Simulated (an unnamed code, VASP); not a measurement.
One calculation of Pt2Br3, two programs

```xyz
5
Lattice="4.4248 0.0000 0.0000 -2.2124 3.8320 0.0000 0.0000 0.0000 6.8842" Properties=species:S:1:pos:R:3 pbc="T T T"
Pt    0.0000    2.5546    1.6866
Pt    2.2124    1.2773    5.1976
Br    0.0000    0.0000    0.0000
Br    0.0000    2.5546    4.4403
Br    2.2124    1.2773    2.4439
```

Alike in both runs: task single point; functional PBE; k mesh 6 × 6 × 4; occupations gaussian, width 0.1 eV; no spin polarisation.

```csv
,VASP,unnamed code
version,VASP 6.6.1,unnamed code
potentials or method,"VASP PAW PBE potentials, release 64 (Pt, Br)","scalar-relativistic, plane waves, PAW"
plane-wave cutoff (eV),500,420
valence electrons in the cell,41,57
```

```tsv
	VASP	unnamed code	unnamed code less VASP
gap on the k mesh at the Fermi level (eV)	none	none	-
pressure (GPa)	-1.2	-1.1	+0.05
traceless stress, the component that is largest in VASP (GPa)	4.12	4.12	+0.009
rms of the force components (eV/Å)	0.429	0.431	+0.0015
```

Atom by atom the forces differ by 0.002 eV/Å (rms over components). A gap of «none» marks a metal or a gap that the smearing closes. With one functional, cell and mesh, what is left measures potentials, basis and numerics. VASP's potentials hold 41 valence electrons a cell and the unnamed code's 57, so a difference there can come from the potentials and not from the codes.

Neither program's run includes spin-orbit coupling.

Run times:

- unnamed code: 3 s of wall time on 1 thread of an Intel Xeon 6975P-C (Granite Rapids), started by `dft run input.yaml --threads 1 --pin off --max-ram 2560MiB --backend cpu --events-out ev --progress --plain --runs-dir out`.

Each run was timed once on a host shared with other jobs, which can slow it. A run may also have computed things that aren't shown. The unnamed code was a development build.
